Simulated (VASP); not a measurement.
A run of VASP 6.6.1 is set up as follows.

The input INCAR:

```
ALGO = Normal ; DIPOL = 0.5 0.5 0.372
EDIFF = 1E-6 ; ENCUT = 520
GGA = PE ; GGA_COMPAT = False
IDIPOL = 3 ; ISIF = 2
ISMEAR = 0 ; IVDW = 12
LASPH = True ; LCHARG = False
LDIPOL = True ; LREAL = False
LWAVE = False ; NBANDS = 16
NELM = 120 ; NELMDL = -8
PREC = Accurate ; SIGMA = 0.05
```

The input KPOINTS:

```
k-points
0
Gamma
  9 9 1
```

The input POSCAR:

```
AlN
1.0
    3.1210849907      0.0000000000      0.0000000000
   -1.5605424954      2.7029388893      0.0000000000
    0.0000000000      0.0000000000     17.5000000000
Al N
2 2
Direct
    0.3333333333      0.6666666667      0.2571428571
    0.4444444444      0.5555555556      0.4868571429
    0.6666666667      0.3333333333      0.2571428571
    0.1111111111      0.8888888889      0.4868571429
```

Potentials or basis: VASP PAW PBE potentials, release 64 (Al, N).

The run is started by

```console
$ cat potpaw_PBE.64/Al/POTCAR potpaw_PBE.64/N/POTCAR > POTCAR
$ mpirun -np 1 vasp_std > vasp.out
```

Q: What does it give for the band gap on the k mesh?

A: 2.49 eV (least direct gap 3.23 eV).

Q: What does it give for the largest force?

A: 0.101 eV/Å.

Q: Predict the dispersion energy per atom.

A: -0.123 eV.

Forces in eV/Å, atoms in the order of the input:
```
Al  -0.019  0.011  0.099
Al   0.019 -0.011 -0.099
N   -0.008  0.004 -0.011
N    0.008 -0.004  0.011
```

Caveat: the cell differs from its parent crystal (layers slid over each other).

The PBE+D3(BJ) single point behind this (4 atoms in its input) took 99 s on one MPI rank of Intel Xeon 8481C. The host was shared, so the time is rough.
